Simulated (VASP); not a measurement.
# BAs (R-3m) in VASP: further runs, part 2 of 2

VASP 6.6.1.

## 4. Relaxation of cell and atoms, PBE

This run uses another cell than the first one, of 14.09 Å³/atom.

File INCAR:

```
PREC = Accurate
ENCUT = 600
EDIFF = 1E-6
ISMEAR = 0
SIGMA = 0.1
LREAL = False
LASPH = True
NELM = 60
ALGO = Normal
ISIF = 3
LWAVE = False
LCHARG = False
GGA = PE
IBRION = 2
NSW = 90
EDIFFG = -0.04
```

File KPOINTS:

```
regular mesh
0
Gamma
  6 6 6
```

File POSCAR:

```
BAs
1.0
    1.4496038111      0.8369291505      7.7439594168
   -1.4496038111      0.8369291505      7.7439594168
    0.0000000000     -1.6738583011      7.7439594168
B As
2 2
Direct
    0.2092000000      0.2092000000      0.2092000000
    0.7908000000      0.7908000000      0.7908000000
    0.3917000000      0.3917000000      0.3917000000
    0.6083000000      0.6083000000      0.6083000000
```

Potentials or basis: VASP PAW PBE potentials, release 64 (B, As).

On the command line:

```
$ cat potpaw_PBE.64/B/POTCAR potpaw_PBE.64/As/POTCAR > POTCAR
$ mpirun -np 1 vasp_std > vasp.out
```

OUTCAR:

```text
PREC = Accurate
   ENCUT = 600
   EDIFF = 1E-6
   ISMEAR = 0
   LREAL = False
   LASPH = True
   NELM = 60
   ISIF = 3
   GGA = PE
   IBRION = 2
   NSW = 90
   EDIFFG = -0.04

 ion  position               nearest neighbor table
   1  0.209  0.209  0.209-   4 2.27   4 2.27   4 2.27
   2  0.791  0.791  0.791-   3 2.27   3 2.27   3 2.27
   3  0.392  0.392  0.392-   2 2.27   2 2.27   2 2.27
   4  0.608  0.608  0.608-   1 2.27   1 2.27   1 2.27

  LATTYP: Found a trigonal (rhomboedric) cell.
 ALAT       =     7.9227967954
 COS(alpha) =     0.9330467589

  Lattice vectors:

 A1 = (   1.4496038111,   0.8369291505,   7.7439594168)
 A2 = (  -1.4496038111,   0.8369291505,   7.7439594168)
 A3 = (   0.0000000000,  -1.6738583011,   7.7439594168)

Analysis of symmetry for initial positions (statically):
=====================================================================
 Subroutine PRICEL returns:
 Original cell was already a primitive cell.

 Routine SETGRP: Setting up the symmetry group for a
 trigonal (rhombohedral) supercell.

 Subroutine GETGRP returns: Found 12 space group operations
 (whereof 12 operations were pure point group operations)
 out of a pool of 12 trial point group operations.

The static configuration has the point symmetry D_3d.

[... 356 lines left out ...]

 number of electron      16.0000000 magnetization

 Free energy of the ion-electron system (eV)
  ---------------------------------------------------
  ext. energy  EPLUGINS =         0.00000000
  ---------------------------------------------------
  free energy    TOTEN  =       -19.39174876 eV

  energy without entropy =      -19.38417942  energy(sigma->0) =      -19.38796409

 E-fermi :   5.9149     XC(G=0): -10.8503

 val. band max:        5.8902962120   @ k =   0.5000   0.5000   0.1667
 cond. band min:       5.9268900288   @ k =   0.0000   0.0000   0.0000
 fundamental gap:      0.0365938167
 Fermi energy:         5.9148511053

 k-point     1 :       0.0000    0.0000    0.0000
  band No.  band energies     occupation
      1      -9.1989      2.00000
      2      -7.1576      2.00000
      3      -2.6014      2.00000
      4       5.7834      1.93704
      5       5.9269      0.86481
      6       6.1349      0.00186
      7       6.1349      0.00186
      8       6.6264      0.00000
      9       6.6264      0.00000
     10       9.9385      0.00000
     11       9.9385      0.00000
     12      11.2521      0.00000
[... 331 lines left out ...]
 k-point    24 :      -0.3333    0.5000    0.1667
  band No.  band energies     occupation
      1      -5.7561      2.00000
      2      -5.0942      2.00000
      3      -2.2083      2.00000
      4      -0.5317      2.00000
      5       0.9144      2.00000
      6       2.6350      2.00000
      7       3.1162      2.00000
      8       4.0303      2.00000
      9       5.2732      2.00000
     10       7.3902      0.00000
     11       9.4670      0.00000
     12      12.0223      0.00000

 [... further k-points ...]

------------------------ aborting loop because EDIFF is reached ----------------------------------------

  FORCE on cell =-STRESS in cart. coord.  units (eV):
  Direction    XX          YY          ZZ          XY          YZ          ZX
  --------------------------------------------------------------------------------------
  -------------------------------------------------------------------------------------
  Total       -0.1007829     -0.1007829      0.0802963      0.0000000     -0.0000000      0.0000000
  in kB       -2.9676961     -2.9676961      2.3644401      0.0000000     -0.0000000      0.0000000
  external PRESSURE =      -1.1903174 kB  Pullay stress =       0.0000000 kB
[... 19 lines left out ...]
  FREE ENERGIE OF THE ION-ELECTRON SYSTEM (eV)
  ---------------------------------------------------
  free  energy   TOTEN  =       -19.3917487608 eV

  energy  without entropy=      -19.3841794181  energy(sigma->0) =      -19.38796409

 reached required accuracy - stopping structural energy minimisation
```

Wall time 18 min (1 thread of AMD EPYC 9R45 (Zen 5), shared host); peak memory 0.59 GiB.

What came out:

* Free energy: -19.3917 eV
* Relaxed volume: 13.60 Å³/atom
* Relaxed cell: a = 6.388 Å, b = 6.388 Å, c = 6.388 Å, α = 29.06°, β = 29.06°, γ = 29.06°
* Space group after relaxing (to 0.1 Å): R-3m (No. 166)
* Energy gained by relaxing: 526.7 meV/atom
* Ionic steps: 18
* Pressure after relaxing: -0.1 GPa
* Largest force after relaxing: 0.011 eV/Å
* Band gap on the k mesh: zero (bands 8 and 9 overlap by 1.74 eV)

Forces in eV/Å, atoms in the order of the input:
```
B    0.000  0.000 -0.011
B    0.000  0.000  0.011
As   0.000  0.000  0.001
As   0.000  0.000 -0.001
```

The path:
| step | energy change (eV) | largest force (eV/Å) | pressure (GPa) | volume (Å³) |
| --- | --- | --- | --- | --- |
| 1 | 0.0000 | 2.1790 | -2.62 | 56.37 |
| 2 | -0.9088 | 1.3914 | 0.87 | 54.33 |
| 3 | -1.0542 | 3.0159 | 31.53 | 46.09 |
| 4 | -1.5981 | 0.9484 | 6.09 | 51.39 |
| 5 | -1.8513 | 0.8859 | 15.76 | 48.51 |
| 6 | -1.8736 | 0.8053 | 10.46 | 49.75 |
| 7 | -1.9055 | 0.6854 | 12.76 | 49.14 |
| 8 | -1.8027 | 0.9162 | -6.81 | 57.59 |
| 9 | -2.0648 | 0.1304 | 2.52 | 52.57 |
| 10 | -2.0651 | 0.1371 | 2.83 | 52.44 |
| 11 | -2.0970 | 0.2654 | -1.02 | 54.10 |
| 12 | -2.0974 | 0.2016 | -0.67 | 53.93 |
| 13 | -2.1016 | 0.1740 | 0.49 | 53.73 |
| 14 | -2.1019 | 0.1783 | 0.26 | 53.77 |
| 15 | -2.1053 | 0.0556 | 0.52 | 53.90 |
| 16 | -2.1058 | 0.0567 | 0.68 | 53.98 |
| 17 | -2.1066 | 0.0207 | -0.52 | 54.64 |
| 18 | -2.1069 | 0.0112 | -0.12 | 54.41 |

Final structure:
```
B As
1.0
     1.60275    0.92535    6.11446
    -1.60275    0.92535    6.11446
     0.00000   -1.85069    6.11446
B As
2 2
Direct
  0.20457 0.20457 0.20457
  0.79543 0.79543 0.79543
  0.40606 0.40606 0.40606
  0.59394 0.59394 0.59394
```

Caveat: the k points lie up to 0.38 Å⁻¹ apart in the final cell, too coarse for converged energies and pressures of a metal; a cell axis changed by over 15 % at a fixed basis, so the end point is rough.

## 5. Summary

| task | cell | cutoff (eV) | gap on the mesh (eV) | pressure (GPa) | largest force (eV/Å) |
| --- | --- | --- | --- | --- | --- |
| single point | a = 7.245 Å, angles 23.9°, 4 atoms, atomic positions A | 520 | none | 0.3 | 0.03 |
| single point | a = 7.923 Å, angles 21.1°, 4 atoms, atomic positions B | 520 | none | -2.6 | 2.18 |
| relaxation of cell and atoms | relaxed from a = 7.923 Å, angles 21.1°, 4 atoms, atomic positions B | 600 | none | -0.1 | 0.01 |

Alike in all rows: level PBE; potentials or basis VASP PAW PBE potentials, release 64 (B, As); no spin polarisation; k mesh 6 × 6 × 6; smearing gaussian 0.1 eV.

Caveats: all runs use coarse meshes; forces of over 1 eV/Å act on the atoms, so gaps and moduli don't describe the material at rest (at least some runs); a cell axis changed by over 15 % at a fixed basis, so the end point is rough (at least some runs).

Absolute energies hang on the potentials; compare differences alone.

The gap in the log of VASP goes by the Fermi energy; the results here count the filled bands.